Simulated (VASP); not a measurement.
Here is a VASP 6.6.1 calculation.

INCAR

```
SYSTEM = In2SbAs
PREC = Accurate
ENCUT = 500
EDIFF = 1E-6
ISMEAR = 0
SIGMA = 0.1
LREAL = .FALSE.
LASPH = .TRUE.
NELM = 120
ALGO = Normal
ISIF = 2
LWAVE = .FALSE.
LCHARG = .FALSE.
GGA = PE
NBANDS = 26
GGA_COMPAT = .FALSE.
```

File KPOINTS:

```
Automatic mesh
0
G
  16 8 8
  0 0 0
```

Contents of POSCAR:

```
In2SbAs
1.0
    3.0037744276      0.0000000000      0.0000000000
    0.0000000000      6.0311032654      0.0000000000
    0.0000000000      0.0000000000      6.2291621063
In Sb As
2 1 1
Direct
    0.0000000000      0.0000000000     -0.0358228398
    0.0000000000      0.0000000000      0.4596665055
    0.0000000000      0.5000000000      0.8771767791
    0.0000000000      0.5000000000      0.4489795551
```

Potentials or basis: VASP PAW PBE potentials, release 64 (In_d, Sb, As).

The run is started by

```console
$ cat potpaw_PBE.64/In_d/POTCAR potpaw_PBE.64/Sb/POTCAR potpaw_PBE.64/As/POTCAR > POTCAR
$ mpirun -np 1 vasp_std > vasp.out
```

Q: Predict the pressure.

A: 0.0 GPa.

Q: What does it give for the band gap on the k mesh?

A: Zero (bands 18 and 19 overlap by 2.13 eV).

Forces in eV/Å, atoms in the order of the input:
```
In   0.000  0.000  0.000
In   0.000  0.000  0.003
Sb   0.000  0.000  0.032
As   0.000  0.000 -0.034
```

Caveat: spin-orbit coupling is left out, which moves the levels of the heavy elements.

Cost: the PBE single point behind this (4 atoms in its input) took 6.1 min on one MPI rank of virtual AMD Turin. The host was shared, so the time is rough.
